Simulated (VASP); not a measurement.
Ca, 2 atoms in the cell. It takes space group P6_3/mmc (No. 194, hexagonal). The conventional cell has a = 3.980 Å, b = 3.980 Å, c = 6.520 Å, α = 90.00°, β = 90.00°, γ = 120.00°. Within 5.2 Å of Ca (site symmetry -6m2) lie 12 Ca at 3.98 to 3.99 Å. This isn't the form of Ca at room conditions, which is fcc.

| Item | Value |
| --- | --- |
| Program | VASP 6.6.1 |
| Task | relaxation of cell and atoms |
| Functional | r2SCAN |
| Potentials or basis | VASP PAW PBE potentials, release 64 (Ca_sv) |
| Cutoff | 600 eV |
| k mesh | 12 × 12 × 8 |
| Occupations | gaussian, width 0.1 eV |
| Spin | no spin polarisation |
| Dipole correction | no |
| Further INCAR settings | ALGO = Normal; EDIFF = 1e-07; IBRION = 2; EDIFFG = -0.005; NSW = 100; ISIF = 3 |

Potentials or basis: VASP PAW PBE potentials, release 64 (Ca_sv).

Command:

```bash
$ cat potpaw_PBE.64/Ca_sv/POTCAR > POTCAR
$ cp INCAR.step1 INCAR
$ mpirun -np 1 vasp_std > vasp.out
$ cp INCAR.step2 INCAR
$ mpirun -np 1 vasp_std > vasp.out
```

Hardware: 1 thread of Oxide Virtual Turin-like Processor (shared host).

Q: Estimate the wall time of this run.

A: It took 63 min on 1 thread of Oxide Virtual Turin-like Processor, on a shared host, peak memory 0.31 GiB. Counts: k points 95, ion steps 6.
